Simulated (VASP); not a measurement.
A run of VASP 6.6.1 is set up as follows.

The input INCAR:

```
PREC = Accurate
ENCUT = 420
EDIFF = 1E-6
ISMEAR = -1
SIGMA = 0.01
LREAL = Auto
LASPH = T
NELM = 200
ALGO = Normal
ISIF = 2
LWAVE = F
LCHARG = T
ISPIN = 2
MAGMOM = 0.02 0.01 0.01 0.02 0.01 0.01 0.01 0 0.01 0.01 0.03 0.03 0.03 0.01 0.02 0.01 0.01 0.01 0.01 0.12 0.01 0.01 0.01 0.01 0.01 0.01 0.02 0.01 0.02 0.01 0.01 0.02 0
LORBIT = 11
NUPDOWN = 1.0
GGA = PE
LELF = T
LVHAR = T
NBANDS = 90
GGA_COMPAT = F
```

File KPOINTS:

```
Automatic mesh
0
Gamma
  1 1 1
```

POSCAR

```
B16P16H
1.0
   -4.5480984000      4.5480984000     -4.5480984000
    4.5480984000      4.5480984000      4.5480984000
    4.5480984000     -4.5480984000     -4.5480984000
B P H
16 16 1
Direct
   -0.0022759453      0.0008756597      0.0000223592
   -0.0029355197      0.2494517397      0.7510527341
   -0.0029401338      0.5006989518      0.4997935721
   -0.0022673246      0.7496857661      0.2512405729
    0.2460313020     -0.0013533175      0.7487618596
    0.2537752184      0.2505606247      0.5009154193
    0.2460271957      0.4983990247      0.2489898109
    0.3173335312      0.7496927023      0.0000386585
    0.4972915407      0.0009336934      0.5002370902
    0.4972914234      0.2499087661      0.2512832737
    0.5000665426      0.4948105060      0.0000153275
    0.5000800567      0.7496669102      0.7451667767
    0.7549395944      0.0045288423      0.2548903609
    0.7528972631      0.2487971384      0.0000336938
    0.7465122171      0.4984292025      0.7487914215
    0.7528856928      0.7496771077      0.4991386972
   -0.0029838966      0.0000236971      0.7508458332
    0.0045110743      0.2541628215      0.5045166754
   -0.0029860825      0.5005045339      0.2503610674
   -0.0154828309      0.7496492880      0.0000082426
    0.2461972145     -0.0011300828      0.4995358687
    0.2461880472      0.2491751027      0.2492220794
    0.2460596760      0.4904649403      0.0000277891
    0.2460605844      0.7496726809      0.7408302909
    0.5052725020      0.0089064849      0.2592492288
    0.5000053498      0.2451515950      0.0000054973
    0.4964643872      0.4989207260      0.7492707426
    0.5000063609      0.7496571147      0.4954891705
    0.7472111007      0.0004286808      0.0000283468
    0.7466797507      0.2501436539      0.7496984959
    0.7466764400      0.4993446354      0.5005058984
    0.7472046103      0.7496705727      0.2507810314
    0.4753311885      0.7496707514      0.0000198619
```

Potentials or basis: VASP PAW PBE potentials, release 64 (B, P, H).

Command:

```console
$ cat potpaw_PBE.64/B/POTCAR potpaw_PBE.64/P/POTCAR potpaw_PBE.64/H/POTCAR > POTCAR
$ mpirun -np 1 vasp_gam > vasp.out
```

Question: What does it give for the pressure?

Answer: 3.6 GPa.

Question: Predict the largest force.

Answer: 0.039 eV/Å.

Stress tensor (GPa, compression positive):
```
 3.65  0.13 -0.13
 0.13  3.65  0.13
-0.13  0.13  3.65
```

Caveat: the k points lie up to 0.98 Å⁻¹ apart, too coarse for converged energies, forces and pressures; the total moment is fixed, so each spin has its own Fermi level and the state may be an excited one.

Run time: the PBE single point behind this (33 atoms in its input) took 2.5 min of wall time on one MPI rank of Intel Xeon 8481C. The host was shared with other jobs, which can slow a run.
